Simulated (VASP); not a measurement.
Write the native input for VASP 6.6.1 that does the following.

```
Task                   : relaxation of cell and atoms
Functional             : PBE
Potentials or basis    : VASP PAW PBE potentials, release 64 (Co)
Cutoff                 : 600 eV
k mesh                 : 21 × 21 × 10
Occupations            : gaussian, width 0.1 eV
Spin                   : no spin polarisation
Dipole correction      : no
Further INCAR settings : ALGO = Normal; EDIFF = 1e-07; IBRION = 2; EDIFFG = -0.005; NSW = 100; ISIF = 3
```

The structure of Co lies in POSCAR:

```
Co
1.0
    2.4522717576      0.0000000000      0.0000000000
   -1.2261358788      2.1237296391      0.0000000000
    0.0000000000      0.0000000000      3.9672415792
Co
2
Direct
    0.3333333333      0.6666666667      0.2500000000
    0.6666666667      0.3333333333      0.7500000000
```

These files were run (other wordings do the same):

INCAR

```
SYSTEM = Co
PREC = Accurate
ENCUT = 600
EDIFF = 1E-7
ISMEAR = 0
SIGMA = 0.1
LREAL = .FALSE.
LASPH = .TRUE.
NELM = 100
ALGO = Normal
ISIF = 3
LWAVE = .FALSE.
LCHARG = .FALSE.
GGA = PE
IBRION = 2
NSW = 100
EDIFFG = -0.005
```

KPOINTS

```
regular mesh
0
G
  21 21 10
  0 0 0
```

Potentials or basis: VASP PAW PBE potentials, release 64 (Co).

Command:

```console
$ cat potpaw_PBE.64/Co/POTCAR > POTCAR
$ mpirun -np 1 vasp_std > vasp.out
```

It gave:

```yaml
Relaxed_volume: 10.29 Å³/atom
Relaxed_cell: a = 2.452 Å, b = 2.452 Å, c = 3.954 Å, α = 90.00°, β = 90.00°, γ = 120.00°
Space_group_after_relaxing_to_0.05_Å: P6_3/mmc (No. 194)
Energy_gained_by_relaxing: 0.2 meV/atom
Ionic_steps: 5
Pressure_after_relaxing: 0.0 GPa
Band_gap_on_the_k_mesh: zero (band 9 reaches 11.34 eV, above the bottom of band 10 at 9.76 eV)
```

Caveat: the run has no spin polarisation.

It took 7.3 min on 1 thread of AMD EPYC 7R13, on a shared host, peak memory 0.18 GiB.
